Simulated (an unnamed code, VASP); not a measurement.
## One calculation of GdN, two programs

Contents of INCAR:

```
PREC = Accurate
ENCUT = 800
EDIFF = 1E-6
ISMEAR = 0
SIGMA = 0.05
LREAL = False
LASPH = True
NELM = 300
ALGO = All
ISIF = 2
LWAVE = False
LCHARG = False
GGA = PE
NBANDS = 31
GGA_COMPAT = False
LMAXMIX = 6
ISEARCH = 1
KPAR = 4
```

Contents of KPOINTS:

```
regular mesh
0
Gamma
  8 8 10
```

Contents of POSCAR:

```
GdN
1.0
    4.2975026518      0.0000000000      0.0000000000
    0.0000000000      4.2975026518      0.0000000000
    0.0000000000      0.0000000000      3.5650816776
Gd N
2 2
Direct
    0.5000000000      0.0000000000      0.2485409416
    0.0000000000      0.5000000000      0.7514590584
    0.0000000000      0.0000000000      0.0000000000
    0.5000000000      0.5000000000      0.0000000000
```

Input for the unnamed code:

```yaml
crystal:
  lattice:
    - [4.2975026518, 0.0, 0.0]
    - [0.0, 4.2975026518, 0.0]
    - [0.0, 0.0, 3.5650816776]
  atoms:
    - { symbol: Gd, position: [0.5, 0.0, 0.2485409416] }
    - { symbol: Gd, position: [0.0, 0.5, 0.7514590584] }
    - { symbol: "N", position: [0.0, 0.0, 0.0] }
    - { symbol: "N", position: [0.5, 0.5, 0.0] }
basis:
  ecutwfc: 420
  ecutrho_ratio: 4
kpoints:
  mp_grid: { grid: [8, 8, 10] }
hamiltonian:
  xc: pbe
scf:
  occupations: { method: gaussian, width: 0.05 }
output:
  forces: true
  stress: true
  eigenvalues: true
```

Alike in both runs: task single point; functional PBE; k mesh 8 × 8 × 10; occupations gaussian, width 0.05 eV; no spin polarisation.

```csv
,VASP,unnamed code
version,VASP 6.6.1,unnamed code
potentials or method,"VASP PAW PBE potentials, release 64 (Gd, N)","scalar-relativistic, plane waves, PAW"
plane-wave cutoff (eV),800,420
valence electrons in the cell,46,46
```

The unnamed code gave:

- gap on the k mesh at the Fermi level (eV): none
- pressure (GPa): -6.3
- traceless stress, the component that is largest in VASP (GPa): 3.62
- rms of the force components (eV/Å): 0.035

Question: Which values does VASP return?

Answer: gap on the k mesh at the Fermi level (eV): none; pressure (GPa): -6.0; traceless stress, the component that is largest in VASP (GPa): 3.44; rms of the force components (eV/Å): 0.022.

Atom by atom the forces differ by 0.013 eV/Å (rms over components). A gap of «none» marks a metal or a gap that the smearing closes.

Neither program's run includes spin-orbit coupling.

Cost of the runs:

- unnamed code: 10 s of wall time on 2 threads of an Arm Neoverse V2, started by `dft run input.yaml --threads 2 --pin off --max-ram 2662MiB --backend cpu --events-out ev --progress --plain --runs-dir out`.

Each time is that of a single run on a shared host, so it is rough. A time includes anything else that the run computed. The unnamed code was a development build.
